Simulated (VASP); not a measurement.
NaCl:

```xyz
2
Lattice="-0.0661 2.7927 2.7927 2.7927 -0.0661 2.7927 2.7927 2.7927 -0.0661" Properties=species:S:1:pos:R:3 pbc="T T T"
Na    0.0000    0.0000    0.0000
Cl    2.7596    2.7596    2.7596
```

This cell differs from its parent crystal: epitaxial 111 strain +2.0%.

Base run:

```yaml
Program: VASP 6.6.1
Functional: PBE
Potentials_or_basis: VASP PAW PBE potentials, release 64 (Na_pv, Cl)
Cutoff: 520 eV
k_mesh: 8 × 8 × 8
Occupations: fermi-dirac, width 0.02 eV
Spin: no spin polarisation
```

Its results: band gap on the k mesh 5.00 eV; pressure 0.6 GPa.

Problem. The run is repeated on the same cell with these changes: functional from PBE to r2SCAN; occupations from fermi-dirac, width 0.02 eV to gaussian, width 0.01 eV. What comes out?

Solution. Band gap on the k mesh 5.80 eV; pressure -0.8 GPa.

Caveats: the PAW data sets were made with another functional, which shifts forces and pressure a little (at least some runs).

A k mesh can miss the band edges.

Wall times with 2 atoms in the input: PBE single point, 20 s; r2SCAN single point, 92 s. They ran on one MPI rank of AMD EPYC 9R45 (Zen 5). Launch command: `mpirun -np 1 vasp_std > vasp.out`. Each time covers all that its run computed. The hosts were shared with other jobs, which can slow a run.
